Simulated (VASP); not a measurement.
Here is a VASP 6.6.1 calculation.

The input INCAR:

```
SYSTEM = Ge3SbSe
PREC = Accurate ; ENCUT = 500
EDIFF = 1E-6 ; ISMEAR = 0
SIGMA = 0.1 ; LREAL = .FALSE.
LASPH = .TRUE. ; NELM = 120
ALGO = Normal ; ISIF = 2
LWAVE = .FALSE. ; LCHARG = .FALSE.
GGA = PE ; NBANDS = 34
GGA_COMPAT = .FALSE.
```

File KPOINTS:

```
Automatic mesh
0
G
  8 8 8
  0 0 0
```

Contents of POSCAR:

```
Ge3SbSe
1.0
    5.1574187635      0.0000000000      0.0000000000
    0.0000000000      5.1574187635      0.0000000000
    0.0000000000      0.0000000000      5.1574187635
Ge Sb Se
3 1 1
Direct
    0.5000000000      0.0000000000      0.0000000000
    0.0000000000      0.5000000000      0.0000000000
    0.0000000000      0.0000000000      0.5000000000
    0.5000000000      0.5000000000      0.5000000000
    0.0000000000      0.0000000000      0.0000000000
```

Potentials or basis: VASP PAW PBE potentials, release 64 (Ge_d, Sb, Se).

Launch:

```console
$ cat potpaw_PBE.64/Ge_d/POTCAR potpaw_PBE.64/Sb/POTCAR potpaw_PBE.64/Se/POTCAR > POTCAR
$ mpirun -np 1 vasp_std > vasp.out
```

(1) Predict the band gap on the k mesh.

(2) Estimate the pressure.

Answers

(1) zero (an odd number of electrons rules out a gap without spin polarisation).

(2) 0.0 GPa.

Caveat: spin-orbit coupling is left out, which moves the levels of the heavy elements; an odd number of electrons without spin polarisation forces a metal; a magnetic or distorted state may lie lower.

The PBE single point behind this (5 atoms in its input) took 2.9 min of wall time on one MPI rank of Intel Xeon 8481C. The host was shared with other jobs.
